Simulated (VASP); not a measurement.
# SiSnGe in VASP: a series of runs, part 2 of 2

VASP 6.6.1. The steps go on from the part before.

### Step 4. Single point, PBE+D3(BJ), collinear spin

The input, INCAR:

```
SYSTEM = SiSnGe
PREC     = Accurate       ! precision mode
ENCUT    = 410            ! plane-wave cutoff, eV
EDIFF    = 1E-6           ! SCF threshold, eV
ISMEAR   = 0              ! smearing method
SIGMA    = 0.05           ! smearing width, eV
LREAL    = .False.        ! projectors in reciprocal space
LASPH    = .True.         ! aspherical terms in the spheres
NELM     = 200            ! most SCF steps
ALGO     = Normal         ! electronic algorithm
ISIF     = 2              ! what is computed and relaxed
LWAVE    = .False.        ! write WAVECAR
LCHARG   = .False.        ! write CHGCAR
ISPIN    = 2              ! spin polarisation
MAGMOM   = 0 0 2          ! initial moments
LORBIT   = 11             ! projections on sites
LDIPOL   = .True.       
IDIPOL   = 3            
DIPOL    = 0.5 0.5 0.310
GGA      = PE             ! functional
IVDW     = 12             ! dispersion correction
NBANDS   = 27             ! bands
GGA_COMPAT= .False.      
NELMDL   = -8
```

The input, KPOINTS:

```
regular mesh
0
Gamma
  6 6 1
  0 0 0
```

The input, POSCAR:

```
SiSnGe
1.0
    4.3384063333      0.0000000000      0.0000000000
   -2.1692031666      3.7571700966      0.0000000000
    0.0000000000      0.0000000000     16.2770937216
Ge Sn Si
1 1 1
Direct
    0.3333333333      0.6666666667      0.2934856679
    0.6666666667      0.3333333333      0.2457441155
    0.7777777778      0.7777777778      0.3896902005
```

Potentials or basis: VASP PAW PBE potentials, release 64 (Ge_d, Sn_d, Si).

The run is started by

```
cat potpaw_PBE.64/Ge_d/POTCAR potpaw_PBE.64/Sn_d/POTCAR potpaw_PBE.64/Si/POTCAR > POTCAR
mpirun -np 1 vasp_std > vasp.out
```

OUTCAR:

```text
SYSTEM = SiSnGe
   PREC = Accurate
   ENCUT = 410
   EDIFF = 1E-6
   ISMEAR = 0
   LREAL = .False.
   LASPH = .True.
   NELM = 200
   ISIF = 2
   ISPIN = 2
   LORBIT = 11
   GGA = PE
   IVDW = 12
   NELMDL = -8
 IVDW          = 12

 ion  position               nearest neighbor table
   1  0.333  0.667  0.293-   3 2.34   2 2.62   2 2.62   2 2.62
   2  0.667  0.333  0.246-   1 2.62   1 2.62   1 2.62   3 2.92
   3  0.778  0.778  0.390-   1 2.34   2 2.92

  LATTYP: Found a hexagonal cell.
 ALAT       =     4.3384063333
 C/A-ratio  =     3.7518601235

  Lattice vectors:

 A1 = (   4.3384063333,   0.0000000000,   0.0000000000)
 A2 = (  -2.1692031666,   3.7571700966,   0.0000000000)
 A3 = (   0.0000000000,   0.0000000000,  16.2770937216)

Analysis of symmetry for initial positions (statically):
=====================================================================
 Subroutine PRICEL returns:
 Original cell was already a primitive cell.

 Routine SETGRP: Setting up the symmetry group for a
 hexagonal supercell.

 Subroutine GETGRP returns: Found  1 space group operations
 (whereof  1 operations were pure point group operations)
 out of a pool of 24 trial point group operations.

The static configuration has the point symmetry C_1 .

Analysis of symmetry for dynamics (positions and initial velocities):
=====================================================================
 Subroutine PRICEL returns:
 Original cell was already a primitive cell.

 Routine SETGRP: Setting up the symmetry group for a
 hexagonal supercell.

 Subroutine GETGRP returns: Found  1 space group operations
 (whereof  1 operations were pure point group operations)
 out of a pool of 24 trial point group operations.

The dynamic configuration has the point symmetry C_1 .

Analysis of structural, dynamic, and magnetic symmetry:
=====================================================================
 Subroutine PRICEL returns:
 Original cell was already a primitive cell.

 Routine SETGRP: Setting up the symmetry group for a
 hexagonal supercell.

 Subroutine GETGRP returns: Found  1 space group operations
 (whereof  1 operations were pure point group operations)
 out of a pool of 24 trial point group operations.

The overall configuration has the point symmetry C_1 .

 Subroutine INISYM returns: Found  1 space group operations
 (whereof  1 operations are pure point group operations),
 and found     1 'primitive' translations

----------------------------------------------------------------------------------------

                                     Primitive cell

  volume of cell :     265.3188

  direct lattice vectors                    reciprocal lattice vectors
     4.338406333  0.000000000  0.000000000     0.230499387  0.133078883  0.000000000
    -2.169203167  3.757170097  0.000000000     0.000000000  0.266157766  0.000000000
     0.000000000  0.000000000 16.277093722     0.000000000  0.000000000  0.061436029

  length of vectors
     4.338406333  4.338406333 16.277093722     0.266157766  0.266157766  0.061436029

  position of ions in fractional coordinates (direct lattice)
     0.333333333  0.666666667  0.293485668
     0.666666667  0.333333333  0.245744116
     0.777777778  0.777777778  0.389690200

  ion indices of the primitive-cell ions
   primitive index   ion index
[... 73 lines left out ...]
   NSW    =      0    number of steps for IOM
   IBRION =     -1    ionic relax: 0-MD 1-quasi-New 2-CG
   NFREE  =      0    steps in history (QN), initial steepest desc. (CG)
   ISIF   =      2    stress and relaxation
   ISYM   =      2    0-nonsym 1-usesym 2-fastsym
   POTIM  = 0.5000    time-step for ionic-motion
   TEBEG  =    0.0;   TEEND  =   0.0 temperature during run
   PSTRESS=    0.0 pullay stress
   NELECT =      32.0000    total number of electrons
   NUPDOWN=      -1.0000    fix difference up-down
   EMIN   =  10.00;   EMAX   =-10.00  energy-range for DOS
   EFERMI =   0.00;   METHOD = LEGACY
   ISMEAR =     0;   SIGMA  =   0.05  broadening in eV -4-tet -1-fermi 0-gaus
   EFERMI_NEDOS =   21; number of points for ismear=-14 and -15
   IALGO  =     38    algorithm
   IMIX   =      4    mixing-type and parameters
     AMIX     =   0.40;   BMIX     =  1.00
     AMIX_MAG =   1.60;   BMIX_MAG =  1.00
  volume/ion in A,a.u.               =      88.44       596.82
  Fermi-wavevector in a.u.,A,eV,Ry     =   0.808852  1.528508  8.901488  0.654241
  Thomas-Fermi vector in A             =   1.917734
   LORBIT       =     11    0 simple, 1 ext, 2 COOP (PROOUT), +10 PAW based schemes
   GGA     = PE    functional components
   LHFCALC =     F    Hartree Fock is set to
   AEXX    =    0.0000 exact exchange contribution
   IVDW    =    12    specifies the selected vdW correction
   LEPSILON=     F    determine dielectric tensor
   LRPA    =     F    only Hartree local field effects (RPA)
 spin polarized calculation
 Gauss-broadening in eV      SIGMA  =   0.05
  energy-cutoff  :      410.00
  volume of cell :      265.32
 maximum number of plane-waves:      5031
 NGX is ok and might be reduce to    30
   NGX = 15   NGY = 15   NGZ = 53

 dipolmoment           0.000000      0.000000     -0.001032 electrons x Angstroem

 number of electron      31.9999979 magnetization       0.0003052

 dipolmoment           0.000000      0.000000      0.032607 electrons x Angstroem

 Free energy of the ion-electron system (eV)
  ---------------------------------------------------
  ext. energy  EPLUGINS =         0.00000000
  ---------------------------------------------------
  free energy    TOTEN  =       -11.06846622 eV

  energy without entropy =      -11.06627163  energy(sigma->0) =      -11.06736892

 E-fermi :  -1.5540     XC(G=0):  -3.5692

 val. band max:       -1.5629319270   @ k =   0.5000   0.5000   0.0000
 cond. band min:      -1.4732595086   @ k =   0.5000  -0.0000   0.0000
 fundamental gap:      0.0896724184
 Fermi energy:        -1.5539802092

 spin component 1

 k-point     1 :       0.0000    0.0000    0.0000
  band No.  band energies     occupation
      1     -26.1305      1.00000
      2     -26.1157      1.00000
      3     -26.0785      1.00000
      4     -26.0438      1.00000
      5     -26.0419      1.00000
      6     -22.9593      1.00000
[... 589 lines left out ...]
     26       5.9621      0.00000
     27       6.0221      0.00000
 Fermi energy:        -1.5539802092

 spin component 2

 k-point     1 :       0.0000    0.0000    0.0000
  band No.  band energies     occupation
      1     -26.1305      1.00000
      2     -26.1157      1.00000
      3     -26.0785      1.00000
      4     -26.0438      1.00000
      5     -26.0419      1.00000
      6     -22.9593      1.00000
[... 589 lines left out ...]
     26       5.9700      0.00000
     27       6.0350      0.00000

------------------------ aborting loop because EDIFF is reached ----------------------------------------

 vacuum level on the upper side and lower side of the slab       (xc-potential included)         0.176        -0.172

 Edisp (eV)   -0.58170

 E8    (eV) :    -0.2771

  FORCE on cell =-STRESS in cart. coord.  units (eV):
  Direction    XX          YY          ZZ          XY          YZ          ZX
  --------------------------------------------------------------------------------------
  -------------------------------------------------------------------------------------
  Total       1.65129     1.39326     0.62491    -0.04751     0.47105     0.12846
  in kB       9.97160     8.41348     3.77365    -0.28693     2.84450     0.77576
  external pressure =        7.39 kB  Pullay stress =        0.00 kB

 VOLUME and BASIS-vectors are now :
 -----------------------------------------------------------------------------
  energy-cutoff  :      410.00
  volume of cell :      265.32
      direct lattice vectors                 reciprocal lattice vectors
     4.338406333  0.000000000  0.000000000     0.230499387  0.133078883  0.000000000
    -2.169203167  3.757170097  0.000000000     0.000000000  0.266157766  0.000000000
     0.000000000  0.000000000 16.277093722     0.000000000  0.000000000  0.061436029

 POSITION                                       TOTAL-FORCE (eV/Angst)
 -----------------------------------------------------------------------------------
     -0.00000      2.50478      4.77709        -0.775773     -0.210470      0.918922
      2.16920      1.25239      4.00000         0.463923     -0.060410     -0.912389
      1.68716      2.92224      6.34302         0.311850      0.270880     -0.006533
 -----------------------------------------------------------------------------------
    total drift:                                0.000115      0.000081     -0.000837

  FREE ENERGIE OF THE ION-ELECTRON SYSTEM (eV)
  ---------------------------------------------------
  free  energy   TOTEN  =       -11.6501660966 eV

  energy  without entropy=      -11.6479715108  energy(sigma->0) =      -11.64906880

 vacuum level on the upper side and lower side of the slab         3.020         2.679

 total charge

# of ion       s       p       d       tot
------------------------------------------
    1        1.183   1.198  10.028  12.410
    2        1.256   1.067   9.988  12.312
    3        0.919   0.634   0.000   1.554
--------------------------------------------------
tot          3.359   2.900  20.016  26.275

 magnetization (x)

# of ion       s       p       d       tot
------------------------------------------
    1        0.000   0.000   0.000   0.000
    2        0.000  -0.000   0.000   0.000
    3       -0.000   0.000   0.000   0.000
--------------------------------------------------
tot          0.000   0.000   0.000   0.000
```

Run time: 8.1 min. Hardware: 1 thread of Oxide Virtual Turin-like, shared host; peak memory 0.43 GiB.

What came out:

| Item | Value |
| --- | --- |
| Free energy | -11.6502 eV |
| Largest force | 1.221 eV/Å |
| Band gap on the k mesh | zero (filled and empty bands overlap) |
| Net moment | 0.00 μB per cell |
| Valence electrons inside the program's atomic spheres | Ge 12.41; Sn 12.31; Si 1.55 |
| Dispersion energy per atom | -0.194 eV |

Forces on the atoms (eV/Å):
```
Ge  -0.776 -0.210  0.919
Sn   0.464 -0.060 -0.912
Si   0.312  0.271 -0.007
```

Caveat: spin-orbit coupling is left out, which moves the levels of the heavy elements.

### Step 5. The runs side by side

```csv
cell,gap on the mesh (eV),moment (μB),largest force (eV/Å)
"as given, atomic positions A",0.25,0.00,1.23
"as given, atomic positions B",none,0.08,0.71
"as given, atomic positions C",none,0.00,1.22
```

Alike in all rows: task single point; level PBE+D3(BJ); potentials or basis VASP PAW PBE potentials, release 64 (Ge_d, Sn_d, Si); spin collinear; k mesh 6 × 6 × 1; cutoff (eV) 410; smearing gaussian 0.05 eV.

Caveats: spin-orbit coupling is left out, which moves the levels of the heavy elements.

Total energies depend on the potentials used, so only differences within one code and one set of settings carry meaning.

The gap in the log of VASP goes by the Fermi energy; the results here count the filled bands.